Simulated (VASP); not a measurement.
# ZnO (P6_3mc) in VASP: further runs

Aim: see how the results for ZnO move with the level of theory and the settings. Levels: r2SCAN, LDA. Tasks: single point.

All numbers are computed with VASP 6.6.1; they aren't measurements. Logs are shortened: lines on timing, memory, paths and dates and some standing lists are left out, and cuts for length are marked.

## 1. The cell of the first run

The structure is hexagonal, space group P6_3mc (No. 186). Conventional cell: a = 3.235 Å, b = 3.235 Å, c = 5.211 Å, α = 90.00°, β = 90.00°, γ = 120.00°. Within 2.6 Å of Zn (site symmetry 3m) lie 4 O at 1.97 to 1.98 Å. Within 2.6 Å of O (site symmetry 3m) lie 4 Zn at 1.97 to 1.98 Å.

## 2. Single point, r2SCAN

Contents of POSCAR:

```
ZnO
1.0
    3.2353406703      0.0000000001      0.0000000000
   -1.6176703352      2.8018872104      0.0000000000
    0.0000000000      0.0000000000      5.2109522595
Zn O
2 2
Direct
    0.3333333333      0.6666666667     -0.0023477325
    0.6666666667      0.3333333333      0.4976522675
    0.3333333333      0.6666666667      0.3773477325
    0.6666666667      0.3333333333      0.8773477325
```

Contents of INCAR.step1:

```
SYSTEM = ZnO
ALGO     = Normal         ! electronic algorithm
EDIFF    = 1E-5           ! SCF threshold, eV
ENCUT    = 1480           ! plane-wave cutoff, eV
GGA      = PE             ! functional
GGA_COMPAT= .False.      
ISMEAR   = 0              ! smearing method
LASPH    = .True.         ! aspherical terms in the spheres
LCHARG   = .False.        ! write CHGCAR
LREAL    = .False.        ! projectors in reciprocal space
LWAVE    = .True.         ! write WAVECAR
NBANDS   = 26             ! bands
NELM     = 120            ! most SCF steps
PREC     = Accurate       ! precision mode
SIGMA    = 0.01           ! smearing width, eV
```

Contents of INCAR.step2:

```
SYSTEM = ZnO
ALGO     = Normal         ! electronic algorithm
EDIFF    = 1E-6           ! SCF threshold, eV
ENCUT    = 1480           ! plane-wave cutoff, eV
GGA_COMPAT= .False.      
ISIF     = 2              ! what is computed and relaxed
ISMEAR   = 0              ! smearing method
ISTART   = 1            
LASPH    = .True.         ! aspherical terms in the spheres
LCHARG   = .False.        ! write CHGCAR
LMIXTAU  = .True.       
LREAL    = .False.        ! projectors in reciprocal space
LWAVE    = .False.        ! write WAVECAR
METAGGA  = R2SCAN         ! meta-GGA
NBANDS   = 26             ! bands
NELM     = 120            ! most SCF steps
PREC     = Accurate       ! precision mode
SIGMA    = 0.01           ! smearing width, eV
```

Contents of KPOINTS:

```
k-points
0
Gamma
  12 12 6
  0 0 0
```

Potentials or basis: VASP PAW PBE potentials, release 64 (Zn, O_h).

Run with:

```console
cat potpaw_PBE.64/Zn/POTCAR potpaw_PBE.64/O_h/POTCAR > POTCAR
cp INCAR.step1 INCAR
mpirun -np 1 vasp_std > vasp.out
cp INCAR.step2 INCAR
mpirun -np 1 vasp_std > vasp.out
```

OUTCAR:

```text
SYSTEM = ZnO
   EDIFF = 1E-6
   ENCUT = 1480
   ISIF = 2
   ISMEAR = 0
   ISTART = 1
   LASPH = .True.
   LREAL = .False.
   METAGGA = R2SCAN
   NELM = 120
   PREC = Accurate

 ion  position               nearest neighbor table
   1  0.333  0.667  0.998-   4 1.97   4 1.97   4 1.97   3 1.98
   2  0.667  0.333  0.498-   3 1.97   3 1.97   3 1.97   4 1.98
   3  0.333  0.667  0.377-   2 1.97   2 1.97   2 1.97   1 1.98
   4  0.667  0.333  0.877-   1 1.97   1 1.97   1 1.97   2 1.98

  LATTYP: Found a hexagonal cell.
 ALAT       =     3.2353406703
 C/A-ratio  =     1.6106347957

  Lattice vectors:

 A1 = (   3.2353406703,   0.0000000001,   0.0000000000)
 A2 = (  -1.6176703352,   2.8018872104,   0.0000000000)
 A3 = (   0.0000000000,   0.0000000000,   5.2109522595)

Analysis of symmetry for initial positions (statically):
=====================================================================
 Subroutine PRICEL returns:
 Original cell was already a primitive cell.

 Routine SETGRP: Setting up the symmetry group for a
 hexagonal supercell.

 Subroutine GETGRP returns: Found 12 space group operations
 (whereof  6 operations were pure point group operations)
 out of a pool of 24 trial point group operations.

The static configuration has the point symmetry C_3v.
 The point group associated with its full space group is C_6v.

Analysis of symmetry for dynamics (positions and initial velocities):
=====================================================================
 Subroutine PRICEL returns:
 Original cell was already a primitive cell.

 Routine SETGRP: Setting up the symmetry group for a
 hexagonal supercell.

 Subroutine GETGRP returns: Found 12 space group operations
 (whereof  6 operations were pure point group operations)
 out of a pool of 24 trial point group operations.

The dynamic configuration has the point symmetry C_3v.
 The point group associated with its full space group is C_6v.

 Subroutine INISYM returns: Found 12 space group operations
 (whereof  6 operations are pure point group operations),
 and found     1 'primitive' translations

----------------------------------------------------------------------------------------

                                     Primitive cell

  volume of cell :      47.2376

  direct lattice vectors                    reciprocal lattice vectors
     3.235340670  0.000000000  0.000000000     0.309086462  0.178451152  0.000000000
    -1.617670335  2.801887210  0.000000000    -0.000000000  0.356902304  0.000000000
     0.000000000  0.000000000  5.210952259     0.000000000  0.000000000  0.191903504

  length of vectors
     3.235340670  3.235340670  5.210952259     0.356902304  0.356902304  0.191903504

  position of ions in fractional coordinates (direct lattice)
     0.333333333  0.666666667  0.997652268
     0.666666667  0.333333333  0.497652268
     0.333333333  0.666666667  0.377347732
     0.666666667  0.333333333  0.877347732

  ion indices of the primitive-cell ions
   primitive index   ion index
                 1           1
                 2           2
                 3           3
                 4           4

----------------------------------------------------------------------------------------

 KPOINTS: k-points

Automatic generation of k-mesh.
 Grid dimensions read from file:
 generate k-points for:   12   12    6

 Generating k-lattice:

  Cartesian coordinates                     Fractional coordinates (reciprocal lattice)
     0.025757205  0.014870929  0.000000000     0.083333333  0.000000000  0.000000000
    -0.000000000  0.029741859  0.000000000    -0.000000000  0.083333333  0.000000000
     0.000000000  0.000000000  0.031983917     0.000000000  0.000000000  0.166666667

  Length of vectors
     0.029741859  0.029741859  0.031983917

  Shift w.r.t. Gamma in fractional coordinates (k-lattice)
     0.000000000  0.000000000  0.000000000

 Subroutine IBZKPT returns following result:
 ===========================================

 Found     76 irreducible k-points:

 Following reciprocal coordinates:
            Coordinates               Weight
  0.000000  0.000000  0.000000      1.000000
  0.083333  0.000000  0.000000      6.000000
  0.166667 -0.000000  0.000000      6.000000
  0.250000 -0.000000  0.000000      6.000000
  0.333333  0.000000  0.000000      6.000000
  0.416667  0.000000  0.000000      6.000000
[... 16 lines left out ...]
  0.250000 -0.000000  0.166667     12.000000
  0.333333  0.000000  0.166667     12.000000
 [... further k-points ...]
   k-points           NKPTS =     76   k-points in BZ     NKDIM =     76   number of bands    NBANDS=     26
   number of dos      NEDOS =    301   number of ions     NIONS =      4
   total plane-waves  NPLWV = 123480
   dimension x,y,z NGX =    42 NGY =   42 NGZ =   70
   dimension x,y,z NGXF=    84 NGYF=   84 NGZF=  140
   ions per type =               2   2
   NGX,Y,Z   is equivalent  to a cutoff of  21.58, 21.58, 22.33 a.u.
   NGXF,Y,Z  is equivalent  to a cutoff of  43.16, 43.16, 44.66 a.u.
 SYSTEM =  ZnO
   PREC   = accura    normal or accurate (medium, high low for compatibility)
   ISTART =      1    job   : 0-new  1-cont  2-samecut
   ICHARG =      0    charge: 1-file 2-atom 10-const
   ISPIN  =      1    spin polarized calculation?
   LNONCOLLINEAR =      F non collinear calculations
   LSORBIT =      F    spin-orbit coupling
   LASPH  =      T    aspherical Exc in radial PAW
   ENCUT  = 1480.0 eV 108.78 Ry   10.43 a.u.  10.15 10.15 16.35*2*pi/ulx,y,z
   NELM   =    120;   NELMIN=  2; NELMDL=  0     # of ELM steps
   EDIFF  = 0.1E-05   stopping-criterion for ELM
   LREAL  =      F    real-space projection
   EDIFFG = 0.1E-04   stopping-criterion for IOM
   NSW    =      0    number of steps for IOM
   IBRION =     -1    ionic relax: 0-MD 1-quasi-New 2-CG
   NFREE  =      0    steps in history (QN), initial steepest desc. (CG)
   ISIF   =      2    stress and relaxation
   ISYM   =      2    0-nonsym 1-usesym 2-fastsym
   POTIM  = 0.5000    time-step for ionic-motion
   TEBEG  =    0.0;   TEEND  =   0.0 temperature during run
   PSTRESS=    0.0 pullay stress
   NELECT =      36.0000    total number of electrons
   NUPDOWN=      -1.0000    fix difference up-down
   EMIN   =  10.00;   EMAX   =-10.00  energy-range for DOS
   EFERMI =   0.00;   METHOD = LEGACY
   ISMEAR =     0;   SIGMA  =   0.01  broadening in eV -4-tet -1-fermi 0-gaus
   EFERMI_NEDOS =   21; number of points for ismear=-14 and -15
   IALGO  =     38    algorithm
   IMIX   =      4    mixing-type and parameters
     AMIX     =   0.40;   BMIX     =  1.00
     AMIX_MAG =   1.60;   BMIX_MAG =  1.00
  volume/ion in A,a.u.               =      11.81        79.69
  Fermi-wavevector in a.u.,A,eV,Ry     =   1.495362  2.825825 30.424100  2.236108
  Thomas-Fermi vector in A             =   2.607517
   LORBIT       =      0    0 simple, 1 ext, 2 COOP (PROOUT), +10 PAW based schemes
   METAGGA = R2SCAN    functional components
   LHFCALC =     F    Hartree Fock is set to
   AEXX    =    0.0000 exact exchange contribution
   IVDW    =     0    specifies the selected vdW correction
   LEPSILON=     F    determine dielectric tensor
   LRPA    =     F    only Hartree local field effects (RPA)
 non-spin polarized calculation
 Gauss-broadening in eV      SIGMA  =   0.01
  energy-cutoff  :     1480.00
  volume of cell :       47.24
 maximum number of plane-waves:      6136
 NGX is ok and might be reduce to    42

 number of electron      36.0000000 magnetization

 Free energy of the ion-electron system (eV)
  ---------------------------------------------------
  ext. energy  EPLUGINS =         0.00000000
  ---------------------------------------------------
  free energy    TOTEN  =       -36.34817013 eV

  energy without entropy =      -36.34817013  energy(sigma->0) =      -36.34817013

 E-fermi :   1.3536     XC(G=0): -11.7090

 val. band max:        1.2396606948   @ k =   0.0000   0.0000   0.0000
 cond. band min:       2.4771642604   @ k =   0.0000   0.0000   0.0000
 fundamental gap:      1.2375035657
 Fermi energy:         1.3535521235

 k-point     1 :       0.0000    0.0000    0.0000
  band No.  band energies     occupation
      1     -17.9033      2.00000
      2     -17.2077      2.00000
      3      -4.6155      2.00000
      4      -4.6155      2.00000
      5      -4.5585      2.00000
      6      -4.5100      2.00000
[... 18 lines left out ...]
     25      16.3693      0.00000
     26      16.3693      0.00000

 k-point     2 :       0.0833    0.0000    0.0000
  band No.  band energies     occupation
      1     -17.8660      2.00000
      2     -17.1910      2.00000
      3      -4.6591      2.00000
      4      -4.5918      2.00000
      5      -4.5322      2.00000
      6      -4.4646      2.00000
[... 18 lines left out ...]
     25      16.3181      0.00000
     26      16.4708      0.00000

 k-point     3 :       0.1667   -0.0000    0.0000
  band No.  band energies     occupation
      1     -17.7614      2.00000
      2     -17.1467      2.00000
      3      -4.7594      2.00000
      4      -4.5291      2.00000
      5      -4.4960      2.00000
      6      -4.4211      2.00000
[... 18 lines left out ...]
     25      16.1675      0.00000
     26      16.5584      0.00000

 k-point     4 :       0.2500   -0.0000    0.0000
  band No.  band energies     occupation
      1     -17.6100      2.00000
      2     -17.0909      2.00000
      3      -4.8596      2.00000
      4      -4.5141      2.00000
      5      -4.4506      2.00000
      6      -4.3209      2.00000
[... 18 lines left out ...]
     25      15.5123      0.00000
     26      16.3690      0.00000

 k-point     5 :       0.3333    0.0000    0.0000
  band No.  band energies     occupation
      1     -17.4436      2.00000
      2     -17.0451      2.00000
      3      -4.9032      2.00000
      4      -4.5465      2.00000
      5      -4.3843      2.00000
      6      -4.1785      2.00000
[... 18 lines left out ...]
     25      15.5197      0.00000
     26      16.2882      0.00000

 k-point     6 :       0.4167    0.0000    0.0000
  band No.  band energies     occupation
      1     -17.3032      2.00000
      2     -17.0270      2.00000
      3      -4.8708      2.00000
      4      -4.5835      2.00000
      5      -4.3455      2.00000
      6      -4.0290      2.00000
[... 427 lines left out ...]
 k-point    21 :       0.0833    0.0000    0.1667
  band No.  band energies     occupation
      1     -17.8227      2.00000
      2     -17.2381      2.00000
      3      -4.6826      2.00000
      4      -4.6059      2.00000
      5      -4.5831      2.00000
      6      -4.5464      2.00000
[... 18 lines left out ...]
     25      15.6341      0.00000
     26      16.2266      0.00000

 k-point    22 :       0.1667   -0.0000    0.1667
  band No.  band energies     occupation
      1     -17.7214      2.00000
      2     -17.1890      2.00000
      3      -4.7882      2.00000
      4      -4.5925      2.00000
      5      -4.5181      2.00000
      6      -4.4593      2.00000
[... 18 lines left out ...]
     25      15.3210      0.00000
     26      16.3180      0.00000

 k-point    23 :       0.2500   -0.0000    0.1667
  band No.  band energies     occupation
      1     -17.5754      2.00000
      2     -17.1257      2.00000
      3      -4.8882      2.00000
      4      -4.6116      2.00000
      5      -4.4353      2.00000
      6      -4.3441      2.00000
[... 18 lines left out ...]
     25      15.5083      0.00000
     26      16.2326      0.00000

 k-point    24 :       0.3333    0.0000    0.1667
  band No.  band energies     occupation
      1     -17.4160      2.00000
      2     -17.0708      2.00000
      3      -4.9346      2.00000
      4      -4.6431      2.00000
      5      -4.3631      2.00000
      6      -4.2047      2.00000
[... 18 lines left out ...]
     25      15.5415      0.00000
     26      16.2114      0.00000

 [... further k-points ...]

------------------------ aborting loop because EDIFF is reached ----------------------------------------

  FORCE on cell =-STRESS in cart. coord.  units (eV):
  Direction    XX          YY          ZZ          XY          YZ          ZX
  --------------------------------------------------------------------------------------
  -------------------------------------------------------------------------------------
  Total        0.2974713      0.2974713      0.3049715      0.0000000     -0.0000000      0.0000000
  in kB       10.0894601     10.0894601     10.3438468      0.0000000     -0.0000000      0.0000000
  external PRESSURE =      10.1742557 kB  Pullay stress =       0.0000000 kB

 VOLUME and BASIS-vectors are now :
 -----------------------------------------------------------------------------
  energy-cutoff  :     1480.00
  volume of cell :       47.24
      direct lattice vectors                 reciprocal lattice vectors
     3.235340670  0.000000000  0.000000000     0.309086462  0.178451152  0.000000000
    -1.617670335  2.801887210  0.000000000    -0.000000000  0.356902304  0.000000000
     0.000000000  0.000000000  5.210952259     0.000000000  0.000000000  0.191903504

 POSITION                                       TOTAL-FORCE (eV/Angst)
 -----------------------------------------------------------------------------------
     -0.00000      1.86792      5.19872         0.000000      0.000000      0.001799
      1.61767      0.93396      2.59324        -0.000000      0.000000      0.001799
     -0.00000      1.86792      1.96634         0.000000     -0.000000     -0.001799
      1.61767      0.93396      4.57182        -0.000000      0.000000     -0.001799
 -----------------------------------------------------------------------------------
    total drift:                               -0.000000      0.000000     -0.003972

  FREE ENERGIE OF THE ION-ELECTRON SYSTEM (eV)
  ---------------------------------------------------
  free  energy   TOTEN  =       -36.3481701329 eV

  energy  without entropy=      -36.3481701329  energy(sigma->0) =      -36.34817013
```

Wall time 17 min (1 thread of Intel Xeon 6975P-C (Granite Rapids), shared host); peak memory 0.63 GiB.

What came out:

| Property | Result |
| --- | --- |
| Free energy | -36.3482 eV |
| Pressure | 1.0 GPa |
| Band gap on the k mesh | 1.24 eV |

Caveat: the PAW data sets were made with another functional, which shifts forces and pressure a little.

## 3. Single point, LDA

This run uses another cell than the first one, of 11.33 Å³/atom.

Contents of INCAR:

```
  PREC = Accurate
  ENCUT = 1340
  EDIFF = 1E-6
  ISMEAR = -1
  SIGMA = 0.02
  LREAL = F
  LASPH = T
  NELM = 120
  ALGO = Normal
  ISIF = 2
  LWAVE = F
  LCHARG = F
  NBANDS = 26
  GGA_COMPAT = F
```

Contents of KPOINTS:

```
Automatic mesh
0
Gamma
  12 12 4
```

Contents of POSCAR:

```
ZnO
1.0
    3.1870067972      0.0000000001      0.0000000000
   -1.5935033987      2.7600288484      0.0000000000
    0.0000000000      0.0000000000      5.1529526200
Zn O
2 2
Direct
    0.3333333333      0.6666666667     -0.0017023416
    0.6666666667      0.3333333333      0.4982976584
    0.3333333333      0.6666666667      0.3767023416
    0.6666666667      0.3333333333      0.8767023416
```

Potentials or basis: VASP PAW LDA potentials, release 64 (Zn, O_h).

Run with:

```console
cat potpaw_LDA.64/Zn/POTCAR potpaw_LDA.64/O_h/POTCAR > POTCAR
mpirun -np 1 vasp_std > vasp.out
```

Run time: 3 min. Hardware: 1 thread of Intel Xeon 6975P-C (Granite Rapids), shared host; peak memory 0.39 GiB.

The run converged. Its results:

```
Free energy            : -21.1744 eV
Pressure               : 1.1 GPa
Band gap on the k mesh : 0.81 eV
```

Levels at points of the mesh, in eV from the valence-band top:
| k point | band 14 | band 15 | band 16 | band 17 | band 18 | band 19 | band 20 | band 21 | band 22 | band 23 |
| --- | --- | --- | --- | --- | --- | --- | --- | --- | --- | --- |
| (0.00, 0.00, 0.00) | -0.86 | -0.86 | -0.10 | 0.00 | 0.00 | 0.81 | 5.30 | 8.20 | 12.97 | 12.97 |
| (0.50, 0.00, 0.00) | -3.76 | -3.02 | -2.45 | -1.41 | -0.91 | 5.89 | 6.78 | 7.45 | 8.72 | 10.66 |
| (0.00, 0.00, 0.50) | -2.32 | -0.43 | -0.43 | -0.43 | -0.43 | 3.50 | 3.50 | 10.06 | 10.06 | 13.27 |
| (0.50, 0.00, 0.50) | -3.93 | -1.63 | -1.63 | -1.50 | -1.50 | 5.64 | 5.64 | 8.58 | 8.58 | 11.31 |
